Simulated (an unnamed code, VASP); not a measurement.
## Sr: VASP beside the unnamed code

```
Sr
1.0
    -4.01906    4.12199    2.05384
     4.01906   -4.12199    2.05384
     3.57430    3.67723   -2.05384
Sr
2
Direct
  0.73515 0.23515 0.50000
  0.01485 0.01485 0.00000
```

Alike in both runs: task single point; functional PBE; k mesh 10 × 10 × 10; occupations gaussian, width 0.1 eV; no spin polarisation.

|  | VASP | unnamed code |
| --- | --- | --- |
| version | VASP 6.6.1 | unnamed code |
| potentials or method | VASP PAW PBE potentials, release 64 (Sr_sv) | scalar-relativistic, plane waves, PAW |
| plane-wave cutoff (eV) | 520 | 420 |
| valence electrons in the cell | 20 | 20 |

```csv
,VASP,unnamed code,unnamed code less VASP
gap on the k mesh at the Fermi level (eV),none,none,-
pressure (GPa),-0.6,-0.6,0.00
"traceless stress, the component that is largest in VASP (GPa)",-0.71,-0.71,0.000
rms of the force components (eV/Å),0.031,0.031,-0.0002
```

Atom by atom the forces differ by 0.000 eV/Å (rms over components). A gap of «none» marks a metal or a gap that the smearing closes.

Cost of the runs:

|  | VASP | unnamed code |
| --- | --- | --- |
| wall time | not given | 48 s |
| run on | 1 core | 1 thread |
| processor | Intel Xeon Platinum 8259CL (Skylake/Cascade Lake) | not recorded |
| launch command | `mpirun -np 1 vasp_std > vasp.out` | `dft run input.yaml --threads 1 --pin off --max-ram 1331MiB --backend cpu --events-out ev --progress --plain --runs-dir out` |

Each time is that of a single run on a host shared with other jobs, which can slow it. A time includes anything else that the run computed. The unnamed code was a development build.
